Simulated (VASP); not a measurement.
# AlH7 (P-62m) in VASP: notebook, part 2 of 2

VASP 6.6.1. Earlier steps stand in the parts before.

**3. Relaxation of cell and atoms, PBE**

This run uses another cell than the first one, of 8.28 Å³/atom.

File INCAR:

```
SYSTEM = AlH7
PREC     = Accurate       ! precision mode
ENCUT    = 600            ! plane-wave cutoff, eV
EDIFF    = 1E-6           ! SCF threshold, eV
ISMEAR   = 0              ! smearing method
SIGMA    = 0.2            ! smearing width, eV
LREAL    = .FALSE.        ! projectors in reciprocal space
LASPH    = .TRUE.         ! aspherical terms in the spheres
NELM     = 100            ! most SCF steps
ALGO     = Normal         ! electronic algorithm
ISIF     = 3              ! what is computed and relaxed
LWAVE    = .FALSE.        ! write WAVECAR
LCHARG   = .FALSE.        ! write CHGCAR
GGA      = PE             ! functional
IBRION   = 2              ! ionic algorithm
NSW      = 36             ! ionic steps
EDIFFG   = -0.08          ! ionic threshold
```

File KPOINTS:

```
Automatic mesh
0
G
  4 4 4
  0 0 0
```

File POSCAR:

```
AlH7
1.0
    4.4000000000      0.0000000000      0.0000000000
   -2.2000000000      3.8105117800      0.0000000000
    0.0000000000      0.0000000000      3.9500000000
Al H
1 7
Direct
    0.0000000000      0.0000000000      0.0000000000
    0.3333333300      0.6666666700      0.5940000000
    0.3333333300      0.6666666700      0.4060000000
    0.6666666700      0.3333333300      0.4060000000
    0.6666666700      0.3333333300      0.5940000000
    0.3640000000      0.0000000000      0.0000000000
    0.6360000000      0.6360000000      0.0000000000
    0.0000000000      0.3640000000      0.0000000000
```

Potentials or basis: VASP PAW PBE potentials, release 64 (Al, H).

Run with:

```sh
$ cat potpaw_PBE.64/Al/POTCAR potpaw_PBE.64/H/POTCAR > POTCAR
$ mpirun -np 1 vasp_std > vasp.out
```

OUTCAR:

```text
SYSTEM = AlH7
   PREC = Accurate
   ENCUT = 600
   EDIFF = 1E-6
   ISMEAR = 0
   LREAL = .FALSE.
   LASPH = .TRUE.
   NELM = 100
   ISIF = 3
   GGA = PE
   IBRION = 2
   NSW = 36
   EDIFFG = -0.08

 ion  position               nearest neighbor table
   1  0.000  0.000  0.000-   6 1.60   7 1.60   8 1.60
   2  0.333  0.667  0.594-   3 0.74
   3  0.333  0.667  0.406-   2 0.74
   4  0.667  0.333  0.406-   5 0.74
   5  0.667  0.333  0.594-   4 0.74
   6  0.364  0.000  0.000-   1 1.60
   7  0.636  0.636  0.000-   1 1.60
   8  0.000  0.364  0.000-   1 1.60

  LATTYP: Found a hexagonal cell.
 ALAT       =     4.4000000000
 C/A-ratio  =     0.8977272727

  Lattice vectors:

 A1 = (   4.4000000000,   0.0000000000,   0.0000000000)
 A2 = (  -2.2000000000,   3.8105117800,   0.0000000000)
 A3 = (   0.0000000000,   0.0000000000,   3.9500000000)

Analysis of symmetry for initial positions (statically):
=====================================================================
 Subroutine PRICEL returns:
 Original cell was already a primitive cell.

 Routine SETGRP: Setting up the symmetry group for a
 hexagonal supercell.

 Subroutine GETGRP returns: Found 12 space group operations
 (whereof 12 operations were pure point group operations)
 out of a pool of 24 trial point group operations.

The static configuration has the point symmetry D_3h.

Analysis of symmetry for dynamics (positions and initial velocities):
=====================================================================
 Subroutine PRICEL returns:
 Original cell was already a primitive cell.

 Routine SETGRP: Setting up the symmetry group for a
 hexagonal supercell.

 Subroutine GETGRP returns: Found 12 space group operations
 (whereof 12 operations were pure point group operations)
 out of a pool of 24 trial point group operations.

The dynamic configuration has the point symmetry D_3h.

 Subroutine INISYM returns: Found 12 space group operations
[... 121 lines left out ...]
   GGA     = PE    functional components
   LHFCALC =     F    Hartree Fock is set to
   AEXX    =    0.0000 exact exchange contribution
   IVDW    =     0    specifies the selected vdW correction
   LEPSILON=     F    determine dielectric tensor
   LRPA    =     F    only Hartree local field effects (RPA)
 conjugate gradient relaxation of ions
 non-spin polarized calculation
 Gauss-broadening in eV      SIGMA  =   0.20
  energy-cutoff  :      600.00
  volume of cell :       66.23
 maximum number of plane-waves:      2224
 NGX is ok and might be reduce to    36
   NGX = 17   NGY = 17   NGZ = 15

--------------------------------------- Ionic step        1  -------------------------------------------

 number of electron      10.0000000 magnetization

 number of electron       9.9999998 magnetization

 Free energy of the ion-electron system (eV)
  ---------------------------------------------------
  ext. energy  EPLUGINS =         0.00000000
  ---------------------------------------------------
  free energy    TOTEN  =       -25.39099210 eV

  energy without entropy =      -25.39099210  energy(sigma->0) =      -25.39099210

------------------------ aborting loop because EDIFF is reached ----------------------------------------

  FORCE on cell =-STRESS in cart. coord.  units (eV):
  Direction    XX          YY          ZZ          XY          YZ          ZX
  --------------------------------------------------------------------------------------
  -------------------------------------------------------------------------------------
  Total        1.2326492      1.2326492      3.6954845      0.0000000     -0.0000000      0.0000000
  in kB       29.8206438     29.8206439     89.4023395      0.0000000     -0.0000000      0.0000000
  external PRESSURE =      49.6812091 kB  Pullay stress =       0.0000000 kB
[... 107 lines left out ...]
  FREE ENERGIE OF THE ION-ELECTRON SYSTEM (eV)
  ---------------------------------------------------
  free  energy   TOTEN  =       -25.4381970416 eV

  energy  without entropy=      -25.4381970415  energy(sigma->0) =      -25.43819704

[... ionic steps 4 to 12 ...]

--------------------------------------- Ionic step       13  -------------------------------------------

 number of electron       9.9999998 magnetization

------------------------ aborting loop because EDIFF is reached ----------------------------------------
[... 79 lines left out ...]
--------------------------------------- Ionic step       15  -------------------------------------------

 number of electron       9.9999995 magnetization

 Free energy of the ion-electron system (eV)
  ---------------------------------------------------
  ext. energy  EPLUGINS =         0.00000000
  ---------------------------------------------------
  free energy    TOTEN  =       -25.94824146 eV

  energy without entropy =      -25.94824146  energy(sigma->0) =      -25.94824146

 E-fermi :  -2.8365     XC(G=0):  -5.9313

 val. band max:       -3.7330018146   @ k =   0.0000   0.0000   0.5000
 cond. band min:      -0.1145837956   @ k =   0.2500   0.2500   0.5000
 fundamental gap:      3.6184180189
 Fermi energy:        -2.8365237744

 k-point     1 :       0.0000    0.0000    0.0000
  band No.  band energies     occupation
      1      -8.8260      2.00000
      2      -6.9832      2.00000
      3      -6.8429      2.00000
      4      -3.7704      2.00000
      5      -3.7704      2.00000
      6       0.2236      0.00000
      7       2.3111      0.00000
      8       3.3809      0.00000
      9       3.3809      0.00000
     10       5.4589      0.00000
[... 176 lines left out ...]
  FREE ENERGIE OF THE ION-ELECTRON SYSTEM (eV)
  ---------------------------------------------------
  free  energy   TOTEN  =       -25.9482414630 eV

  energy  without entropy=      -25.9482414630  energy(sigma->0) =      -25.94824146

 reached required accuracy - stopping structural energy minimisation
```

OSZICAR:

```text
N       E                     dE             d eps       ncg     rms          rms(c)
DAV:   1     0.339240181687E+01    0.33924E+01   -0.41043E+03   240   0.850E+02
DAV:   2    -0.259826225256E+02   -0.29375E+02   -0.26701E+02   322   0.107E+02
DAV:   3    -0.275367293016E+02   -0.15541E+01   -0.15525E+01   316   0.301E+01
[... 129 lines left out ...]
DAV:   2    -0.259484452985E+02    0.51511E-03   -0.16686E-03   286   0.323E-01    0.134E-01
DAV:   3    -0.259482311727E+02    0.21413E-03   -0.99229E-04   320   0.210E-01    0.175E-02
DAV:   4    -0.259482404439E+02   -0.92712E-05   -0.11162E-04   256   0.795E-02    0.138E-02
DAV:   5    -0.259482424292E+02   -0.19853E-05   -0.10041E-05   312   0.225E-02    0.734E-03
DAV:   6    -0.259482414630E+02    0.96622E-06   -0.30343E-06   248   0.131E-02
  15 F= -.25948241E+02 E0= -.25948241E+02  d E =-.266499E-01
```

It took 56 s on 1 thread of Intel Xeon 6975P-C (Granite Rapids), shared host; peak memory 0.19 GiB.

Results:

* Free energy: -25.9482 eV
* Relaxed volume: 14.02 Å³/atom
* Relaxed cell: a = 5.025 Å, b = 5.025 Å, c = 5.129 Å, α = 90.00°, β = 90.00°, γ = 120.00°
* Space group after relaxing (to 0.1 Å): P-62m (No. 189)
* Energy gained by relaxing: 69.7 meV/atom
* Ionic steps: 15
* Pressure after relaxing: -0.1 GPa
* Largest force after relaxing: 0.072 eV/Å
* Band gap on the k mesh: 3.62 eV (least direct gap 3.99 eV)

Forces in eV/Å, atoms in the order of the input:
```
Al   0.000  0.000  0.000
H    0.000  0.000  0.042
H    0.000  0.000 -0.042
H    0.000  0.000 -0.042
H    0.000  0.000  0.042
H   -0.072  0.000  0.000
H    0.036  0.063  0.000
H    0.036 -0.063  0.000
```

The path:
```
step  energy change (eV)  largest force (eV/Å)  pressure (GPa)  volume (Å³)
   1              0.0000                0.4288            4.97        66.23
   2             -0.0355                1.3008            2.28        68.71
   3             -0.0472                0.7785            3.13        67.85
   4             -0.1124                0.7147            2.87        69.68
   5             -0.2743                0.4657            2.39        75.39
   6             -0.4598                0.3145            2.30        87.63
   7             -0.2083                3.5485            4.01       115.68
   8             -0.4384                1.6292            3.27        96.57
   9             -0.4666                1.3355            2.88        98.45
  10             -0.5198                0.5322            1.84       104.24
  11             -0.5036                0.7751            0.28       116.43
  12             -0.5306                0.4774            1.14       109.17
  13             -0.5364                0.4183            1.00       109.46
  14             -0.5494                0.2470            0.61       110.36
  15             -0.5572                0.0724           -0.13       112.15
```

Final structure:
```
Al H
1.0
     5.02485    0.00000    0.00000
    -2.51243    4.35165    0.00000
     0.00000    0.00000    5.12904
Al H
1 7
Cartesian
  -2.5124 4.3517 0.0000
  0.0000 2.9011 2.9403
  0.0000 2.9011 2.1887
  2.5124 1.4506 2.1887
  2.5124 1.4506 2.9403
  -0.9157 4.3517 0.0000
  1.7140 2.9688 0.0000
  -0.7984 1.3828 0.0000
```

Levels at points of the mesh, in eV from the valence-band top:
| k point | band 1 | band 2 | band 3 | band 4 | band 5 | band 6 | band 7 | band 8 | band 9 | band 10 |
| --- | --- | --- | --- | --- | --- | --- | --- | --- | --- | --- |
| (0.00, 0.00, 0.00) | -5.09 | -3.25 | -3.11 | -0.04 | -0.04 | 3.96 | 6.04 | 7.11 | 7.11 | 9.19 |
| (0.50, 0.00, 0.00) | -4.19 | -3.91 | -3.15 | -0.89 | -0.36 | 4.91 | 5.91 | 6.86 | 7.22 | 9.20 |
| (0.00, 0.00, 0.50) | -4.49 | -4.08 | -3.09 | 0.00 | 0.00 | 4.11 | 6.11 | 7.62 | 7.62 | 8.89 |
| (0.50, 0.00, 0.50) | -4.03 | -3.59 | -3.41 | -1.29 | -0.36 | 3.66 | 5.83 | 7.85 | 8.05 | 8.41 |

Caveat: the volume moved by over 15 % at a fixed basis, so the end points are rough; the relaxation stopped at a loose force limit of 0.08 eV/Å, so its end isn't a converged minimum. A k mesh can miss the band edges.

**4. Single point, PBE**

This run uses another cell than the first one, of 19.48 Å³/atom.

File INCAR:

```
SYSTEM = AlH7
ALGO = Normal
EDIFF = 1E-7
ENCUT = 520
GGA = PE
ISIF = 2
ISMEAR = 0
LASPH = .TRUE.
LCHARG = .FALSE.
LREAL = .FALSE.
LWAVE = .FALSE.
NBANDS = 15
NELM = 60
PREC = Accurate
SIGMA = 0.02
```

File KPOINTS:

```
k-points
0
G
  6 6 4
  0 0 0
```

File POSCAR:

```
AlH7
1.0
    5.6308806280      0.0000000000      0.0000000000
   -2.8154403140      4.8764856695      0.0000000000
    0.0000000000      0.0000000000      5.6748021290
Al H
1 7
Direct
    0.0000000000      0.0000000000      0.0000000000
    0.3333333333      0.6666666667      0.5662522089
    0.3333333333      0.6666666667      0.4337477911
    0.6666666667      0.3333333333      0.4337477911
    0.6666666667      0.3333333333      0.5662522089
    0.2829597096      0.0000000000      0.0000000000
    0.7170402904      0.7170402904      0.0000000000
    0.0000000000      0.2829597096      0.0000000000
```

Run with:

```sh
$ cat potpaw_PBE.64/Al/POTCAR potpaw_PBE.64/H/POTCAR > POTCAR
$ mpirun -np 1 vasp_std > vasp.out
```

Wall time 29 s (1 thread of Intel Xeon 6975P-C (Granite Rapids), shared host); peak memory 0.25 GiB.

It converged, with:

* Free energy: -26.0897 eV
* Pressure: -0.1 GPa
* Largest force: 0.011 eV/Å
* Band gap on the k mesh: 4.06 eV (least direct gap 4.25 eV)

Forces on the atoms (eV/Å):
```
Al   0.000  0.000  0.000
H    0.000  0.000 -0.011
H    0.000  0.000  0.011
H    0.000  0.000  0.011
H    0.000  0.000 -0.011
H   -0.004  0.000  0.000
H    0.002  0.004  0.000
H    0.002 -0.004  0.000
```

Levels at points of the mesh, in eV from the valence-band top:
| k point | band 3 | band 4 | band 5 | band 6 | band 7 | band 8 |
| --- | --- | --- | --- | --- | --- | --- |
| (0.00, 0.00, 0.00) | -3.02 | -0.02 | -0.02 | 4.45 | 6.45 | 7.43 |
| (0.50, 0.00, 0.00) | -3.06 | -0.43 | -0.16 | 4.96 | 6.50 | 7.10 |
| (0.00, 0.00, 0.50) | -3.01 | 0.00 | 0.00 | 4.26 | 6.11 | 7.85 |
| (0.50, 0.00, 0.50) | -3.17 | -0.55 | -0.15 | 4.10 | 6.36 | 7.55 |

**5. Summary**

| task | cell | k mesh | cutoff (eV) | smearing | gap on the mesh (eV) | pressure (GPa) | largest force (eV/Å) |
| --- | --- | --- | --- | --- | --- | --- | --- |
| single point | a = 5.380, b = 5.380, c = 5.364 Å, angles 90.0, 90.0, 120.0°, 8 atoms, atomic positions A | 4 × 4 × 4 | 520 | gaussian 0.2 eV | 3.91 | 0.1 | 0.04 |
| relaxation of cell and atoms | relaxed from a = 4.400, b = 4.400, c = 3.950 Å, angles 90.0, 90.0, 120.0°, 8 atoms, atomic positions B | 4 × 4 × 4 | 600 | gaussian 0.2 eV | 3.62 | -0.1 | 0.07 |
| single point | a = 5.631, b = 5.631, c = 5.675 Å, angles 90.0, 90.0, 120.0°, 8 atoms, atomic positions C | 6 × 6 × 4 | 520 | gaussian 0.02 eV | 4.06 | -0.1 | 0.01 |

Alike in all rows: level PBE; potentials or basis VASP PAW PBE potentials, release 64 (Al, H); no spin polarisation.

Caveats: the volume moved by over 15 % at a fixed basis, so the end points are rough (at least some runs); the relaxation stopped at a loose force limit of 0.08 eV/Å, so its end isn't a converged minimum (at least some runs).

Total energies depend on the potentials used, so only differences within one code and one set of settings carry meaning.
